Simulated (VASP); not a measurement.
# B2P3 (P3m1) in VASP: vibrations by perturbation theory with PBE

Aim: the vibrations by perturbation theory of B2P3 with PBE.

Everything below comes from runs of VASP 6.6.1. Logs are shortened: lines on timing, memory, paths and dates and some standing lists are left out, and cuts for length are marked.

### Step 1. The cell of the first run

The structure is trigonal, space group P3m1 (No. 156). The conventional cell has a = 3.261 Å, b = 3.261 Å, c = 13.666 Å, α = 90.00°, β = 90.00°, γ = 120.00°. Within 2.6 Å of B (site symmetry 3m) lie 4 P at 1.97 to 1.99 Å. B (site symmetry 3m) has 4 P at 1.97 to 2.00 Å within 2.6 Å. Within 2.6 Å of B (site symmetry 3m) lie 4 P at 1.97 to 1.99 Å. B (site symmetry 3m) has 4 P at 1.97 to 1.99 Å within 2.6 Å. Within 2.6 Å of P (site symmetry 3m) lie 1 B at 1.97 Å and 3 P at 2.22 Å. Within 2.6 Å of P (site symmetry 3m) lie 4 B at 1.97 to 1.99 Å. Within 2.6 Å of P (site symmetry 3m) lie 4 B at 1.97 to 1.99 Å. P (site symmetry 3m) has 4 B at 1.97 to 1.99 Å within 2.6 Å.

### Step 2. Vibrations by perturbation theory, PBE

Input file INCAR:

```
SYSTEM = B2P3
  ALGO = Normal
  EDIFF = 1E-8
  ENCUT = 520
  GGA = PE
  IBRION = 8
  ISIF = 2
  ISMEAR = 0
  KPAR = 4
  LASPH = .True.
  LCHARG = .False.
  LREAL = .False.
  LWAVE = .False.
  NBANDS = 32
  NELM = 100
  NSW = 1
  PREC = Accurate
  SIGMA = 0.1
```

Input file KPOINTS:

```
k-points
0
Gamma
  12 12 4
  0 0 0
```

Input file POSCAR:

```
B2P3
1.0
    3.2605654808      0.0000000000      0.0000000000
   -1.6302827404      2.8237325371      0.0000000000
    0.0000000000      0.0000000000     13.6655964674
B P
4 6
Direct
    0.3333333333      0.6666666667      0.1856878403
    0.3333333333      0.6666666667      0.7602566741
    0.6666666667      0.3333333333      0.3770882845
    0.0000000000      0.0000000000      0.5687778952
    0.3333333333      0.6666666667      0.0418213001
    0.3333333333      0.6666666667      0.6162917742
    0.6666666667      0.3333333333      0.2326975883
    0.0000000000      0.0000000000      0.4246367965
    0.6666666667      0.3333333333      0.8090555677
    0.0000000000      0.0000000000      0.9556862792
```

Potentials or basis: VASP PAW PBE potentials, release 64 (B, P).

The run is started by

```
$ cat potpaw_PBE.64/B/POTCAR potpaw_PBE.64/P/POTCAR > POTCAR
$ mpirun -np 4 vasp_std > vasp.out
```

OUTCAR:

```text
SYSTEM = B2P3
   EDIFF = 1E-8
   ENCUT = 520
   GGA = PE
   IBRION = 8
   ISIF = 2
   ISMEAR = 0
   LASPH = .True.
   LREAL = .False.
   NELM = 100
   NSW = 1
   PREC = Accurate

 ion  position               nearest neighbor table
   1  0.333  0.667  0.186-   5 1.97   7 1.99   7 1.99   7 1.99
   2  0.333  0.667  0.760-   6 1.97   9 2.00   9 2.00   9 2.00
   3  0.667  0.333  0.377-   7 1.97   8 1.99   8 1.99   8 1.99
   4  0.000  0.000  0.569-   8 1.97   6 1.99   6 1.99   6 1.99
   5  0.333  0.667  0.042-   1 1.97  10 2.22  10 2.22  10 2.22
   6  0.333  0.667  0.616-   2 1.97   4 1.99   4 1.99   4 1.99
   7  0.667  0.333  0.233-   3 1.97   1 1.99   1 1.99   1 1.99
   8  0.000  0.000  0.425-   4 1.97   3 1.99   3 1.99   3 1.99
   9  0.667  0.333  0.809-   2 2.00   2 2.00   2 2.00  10 2.75  10 2.75  10 2.75
  10  0.000  0.000  0.956-   5 2.22   5 2.22   5 2.22   9 2.75   9 2.75   9 2.75

  LATTYP: Found a hexagonal cell.
 ALAT       =     3.2605654808
 C/A-ratio  =     4.1911737543

  Lattice vectors:

[... 1136 lines left out ...]
  2X    -0.110307    0.000000    0.000000  -15.452886    0.000000    0.000000   -0.045300    0.000000    0.000000   -0.092407   -0.000000    0.000000   -0.207734    0.000000    0.000000    1.633335    0.000000    0.000000    0.039337    0.000000    0.000000    0.326365    0.000000    0.000000   13.308340    0.000000    0.000000    0.601259    0.000000    0.000000
  2Y     0.000000   -0.110307    0.000000    0.000000  -15.452886    0.000000    0.000000   -0.045300    0.000000    0.000000   -0.092407    0.000000    0.000000   -0.207734    0.000000    0.000000    1.633335    0.000000    0.000000    0.039337    0.000000    0.000000    0.326365    0.000000    0.000000   13.308340    0.000000    0.000000    0.601259    0.000000
  2Z     0.000000    0.000000   -0.000424    0.000000    0.000000  -18.584568    0.000000    0.000000    0.053286    0.000000   -0.000000    1.021010    0.000000    0.000000    0.007853    0.000000   -0.000000    7.931057   -0.000000    0.000000    0.000841    0.000000    0.000000   -0.083894    0.000000    0.000000    7.901773    0.000000    0.000000    1.753065
  3X    -0.028325    0.000000    0.000000   -0.045407   -0.000000    0.000000  -16.830004    0.000000    0.000000   -0.128684   -0.000000    0.000000    0.333066    0.000000    0.000000   -0.149841    0.000000    0.000000    1.885946    0.000000    0.000000   15.099873    0.000000    0.000000    0.073206    0.000000    0.000000   -0.209829    0.000000    0.000000
  3Y     0.000000   -0.028325    0.000000    0.000000   -0.045407    0.000000    0.000000  -16.830004    0.000000    0.000000   -0.128684    0.000000    0.000000    0.333066    0.000000    0.000000   -0.149841    0.000000    0.000000    1.885946    0.000000    0.000000   15.099873    0.000000    0.000000    0.073206    0.000000    0.000000   -0.209829    0.000000
  3Z     0.000000   -0.000000    0.828251    0.000000   -0.000000    0.053147    0.000000    0.000000  -19.474784    0.000000   -0.000000    0.861696    0.000000    0.000000    0.050790    0.000000   -0.000000    0.324314    0.000000    0.000000    7.787132    0.000000   -0.000000    9.690225    0.000000    0.000000   -0.007974    0.000000   -0.000000   -0.112797
  4X    -0.032557    0.000000    0.000000   -0.093987    0.000000    0.000000   -0.128039    0.000000    0.000000  -16.869568    0.000000    0.000000    0.019467   -0.000000    0.000000   14.996937    0.000000    0.000000    0.360826    0.000000    0.000000    1.917368   -0.000000    0.000000   -0.163906    0.000000    0.000000   -0.006542    0.000000    0.000000
  4Y     0.000000   -0.032557   -0.000000    0.000000   -0.093987   -0.000000    0.000000   -0.128039    0.000000    0.000000  -16.869568    0.000000    0.000000    0.019467    0.000000    0.000000   14.996937    0.000000    0.000000    0.360826    0.000000    0.000000    1.917368    0.000000    0.000000   -0.163906    0.000000    0.000000   -0.006542    0.000000
  4Z     0.000000    0.000000    0.034763    0.000000    0.000000    1.020953    0.000000    0.000000    0.862662    0.000000    0.000000  -19.830289    0.000000    0.000000    0.081787    0.000000   -0.000000    9.572344    0.000000    0.000000   -0.077371    0.000000    0.000000    8.061328    0.000000    0.000000    0.269282    0.000000   -0.000000    0.004540
  5X     1.438532   -0.000000    0.000000   -0.210026    0.000000    0.000000    0.331171   -0.000000    0.000000    0.018398    0.000000    0.000000  -11.701378   -0.000000    0.000000    0.012040    0.000000    0.000000    0.142203    0.000000    0.000000   -0.012577    0.000000    0.000000    0.841114    0.000000    0.000000    9.140522    0.000000    0.000000
  5Y     0.000000    1.438532   -0.000000    0.000000   -0.210026    0.000000    0.000000    0.331171    0.000000    0.000000    0.018398    0.000000    0.000000  -11.701378    0.000000    0.000000    0.012040    0.000000    0.000000    0.142203    0.000000   -0.000000   -0.012577    0.000000    0.000000    0.841114    0.000000    0.000000    9.140522    0.000000
  5Z     0.000000    0.000000    7.587331   -0.000000   -0.000000    0.002123    0.000000   -0.000000    0.048501    0.000000    0.000000    0.081847    0.000000   -0.000000  -21.988726    0.000000    0.000000   -0.074075    0.000000    0.000000    3.141294    0.000000    0.000000   -0.074610    0.000000    0.000000    0.125632    0.000000    0.000000   11.150684
  6X     0.026164    0.000000    0.000000    1.633619   -0.000000    0.000000   -0.151204    0.000000    0.000000   14.994534    0.000000    0.000000    0.013212    0.000000    0.000000  -17.330932    0.000000    0.000000   -0.019024    0.000000    0.000000    0.244759    0.000000    0.000000    0.555676    0.000000    0.000000    0.033198    0.000000    0.000000
  6Y     0.000000    0.026164    0.000000    0.000000    1.633619    0.000000    0.000000   -0.151204    0.000000    0.000000   14.994534    0.000000    0.000000    0.013212    0.000000    0.000000  -17.330932    0.000000    0.000000   -0.019024    0.000000    0.000000    0.244759    0.000000    0.000000    0.555676    0.000000    0.000000    0.033198   -0.000000
  6Z     0.000000    0.000000    0.001129    0.000000    0.000000    7.930235    0.000000    0.000000    0.324242    0.000000    0.000000    9.571631    0.000000   -0.000000   -0.075903    0.000000    0.000000  -22.712594    0.000000   -0.000000    0.020750    0.000000   -0.000000    2.616273    0.000000    0.000000    2.400172    0.000000   -0.000000   -0.075934
  7X    15.037604   -0.000000    0.000000    0.038681    0.000000    0.000000    1.886835    0.000000    0.000000    0.358809    0.000000    0.000000    0.146559    0.000000    0.000000   -0.018546    0.000000    0.000000  -17.784719    0.000000    0.000000    0.253477    0.000000    0.000000   -0.023955    0.000000    0.000000    0.105256    0.000000    0.000000
  7Y     0.000000   15.037604    0.000000    0.000000    0.038681    0.000000    0.000000    1.886835    0.000000    0.000000    0.358809    0.000000    0.000000    0.146559    0.000000    0.000000   -0.018546    0.000000    0.000000  -17.784719    0.000000    0.000000    0.253477    0.000000    0.000000   -0.023955    0.000000    0.000000    0.105256    0.000000
  7Z     0.000000    0.000000    8.844451    0.000000   -0.000000    0.001900    0.000000    0.000000    7.789195    0.000000    0.000000   -0.077130    0.000000    0.000000    3.147885    0.000000    0.000000    0.023718    0.000000    0.000000  -22.223912    0.000000    0.000000    2.690767    0.000000    0.000000    0.019472    0.000000    0.000000   -0.216345
  8X    -0.153546    0.000000    0.000000    0.325433    0.000000    0.000000   15.098164    0.000000    0.000000    1.917273    0.000000    0.000000   -0.012993    0.000000    0.000000    0.242964    0.000000    0.000000    0.255964    0.000000    0.000000  -17.717763    0.000000    0.000000    0.018231    0.000000    0.000000    0.026272    0.000000    0.000000
  8Y     0.000000   -0.153546    0.000000    0.000000    0.325433    0.000000    0.000000   15.098164    0.000000    0.000000    1.917273    0.000000   -0.000000   -0.012993    0.000000    0.000000    0.242964    0.000000    0.000000    0.255964    0.000000   -0.000000  -17.717763    0.000000    0.000000    0.018231    0.000000    0.000000    0.026272    0.000000
  8Z    -0.000000    0.000000    0.306464    0.000000    0.000000   -0.082982   -0.000000    0.000000    9.691583    0.000000    0.000000    8.062819    0.000000    0.000000   -0.069781    0.000000    0.000000    2.615428    0.000000    0.000000    2.694324    0.000000    0.000000  -23.250241    0.000000    0.000000   -0.016668    0.000000    0.000000    0.049053
  9X     0.449334    0.000000    0.000000   13.309605    0.000000    0.000000    0.073379    0.000000    0.000000   -0.164130    0.000000    0.000000    0.841238    0.000000    0.000000    0.555677   -0.000000    0.000000   -0.025390    0.000000    0.000000    0.017219    0.000000    0.000000  -14.794671    0.000000    0.000000   -0.262260    0.000000    0.000000
  9Y     0.000000    0.449334    0.000000   -0.000000   13.309605    0.000000    0.000000    0.073379    0.000000    0.000000   -0.164130    0.000000    0.000000    0.841238    0.000000    0.000000    0.555677    0.000000    0.000000   -0.025390    0.000000    0.000000    0.017219    0.000000    0.000000  -14.794671    0.000000    0.000000   -0.262260    0.000000
  9Z     0.000000    0.000000   -0.076992    0.000000    0.000000    7.903442    0.000000    0.000000   -0.008886   -0.000000    0.000000    0.270530    0.000000    0.000000    0.133455    0.000000   -0.000000    2.402202    0.000000    0.000000    0.022757    0.000000    0.000000   -0.016315    0.000000   -0.000000  -10.933063    0.000000    0.000000    0.302870
 10X    -0.595093    0.000000    0.000000    0.601119    0.000000    0.000000   -0.210587    0.000000    0.000000   -0.006391    0.000000    0.000000    9.138291    0.000000    0.000000    0.034206    0.000000    0.000000    0.108068    0.000000    0.000000    0.026688    0.000000    0.000000   -0.258345    0.000000    0.000000   -8.837956    0.000000    0.000000
 10Y     0.000000   -0.595093    0.000000    0.000000    0.601119    0.000000    0.000000   -0.210587    0.000000    0.000000   -0.006391    0.000000    0.000000    9.138291    0.000000    0.000000    0.034206    0.000000    0.000000    0.108068   -0.000000   -0.000000    0.026688    0.000000    0.000000   -0.258345    0.000000    0.000000   -8.837956   -0.000000
 10Z     0.000000    0.000000    0.086612    0.000000    0.000000    1.756283    0.000000    0.000000   -0.112893    0.000000    0.000000    0.002177    0.000000    0.000000   11.139684    0.000000   -0.000000   -0.078121   -0.000000    0.000000   -0.211344    0.000000   -0.000000    0.055448    0.000000    0.000000    0.316811    0.000000    0.000000  -12.954657

 Eigenvectors and eigenvalues of the dynamical matrix
   1 f  =   23.176562 THz   145.622632 2PiTHz  773.086885 cm-1    95.850514 meV
   2 f  =   22.619445 THz   142.122163 2PiTHz  754.503465 cm-1    93.546465 meV
   3 f  =   22.619445 THz   142.122163 2PiTHz  754.503465 cm-1    93.546465 meV
   4 f  =   22.610284 THz   142.064602 2PiTHz  754.197880 cm-1    93.508577 meV
   5 f  =   22.066980 THz   138.650927 2PiTHz  736.075233 cm-1    91.261657 meV
   6 f  =   22.066980 THz   138.650927 2PiTHz  736.075233 cm-1    91.261657 meV
[... 19 lines left out ...]
  26 f  =    3.109272 THz    19.536134 2PiTHz  103.714159 cm-1    12.858911 meV
  27 f  =    3.109272 THz    19.536134 2PiTHz  103.714159 cm-1    12.858911 meV
  28 f/i=    0.001953 THz     0.012270 2PiTHz    0.065141 cm-1     0.008076 meV
  29 f/i=    0.002285 THz     0.014355 2PiTHz    0.076210 cm-1     0.009449 meV
  30 f/i=    0.002285 THz     0.014355 2PiTHz    0.076210 cm-1     0.009449 meV

 ELASTIC MODULI CONTR FROM IONIC RELAXATION (kBar)
 Direction    XX          YY          ZZ          XY          YZ          ZX
 --------------------------------------------------------------------------------
 XX        -209.5291      9.6685     23.1666      0.0000    107.8268      0.0000
 YY           9.6685   -209.5291     23.1666     -0.0000   -107.8268     -0.0000
 ZZ          23.1666     23.1666   -977.2886     -0.0000      0.0000      0.0000
 XY           0.0000     -0.0000     -0.0000   -109.5988      0.0000    112.3621
 YZ         107.8268   -107.8268      0.0000      0.0000   -155.2296     -0.0000
 ZX           0.0000     -0.0000      0.0000    112.3621     -0.0000   -157.8932
 --------------------------------------------------------------------------------
```

Run time: 41 min. Hardware: 4 MPI ranks of Intel Xeon 6975P-C (Granite Rapids), shared host; peak memory 1.9 GiB.

Results:

- Highest phonon frequency at Γ, LO-TO splitting left out: 773 cm⁻¹

Phonon frequencies in cm⁻¹ (negative: imaginary):
```
              q point                                                                                                        frequencies
(0.000, 0.000, 0.000)  0 0 0 104 104 139 139 179 181 181 212 212 247 357 414 414 447 511 703 703 722 728 728 729 736 736 754 755 755 773
```
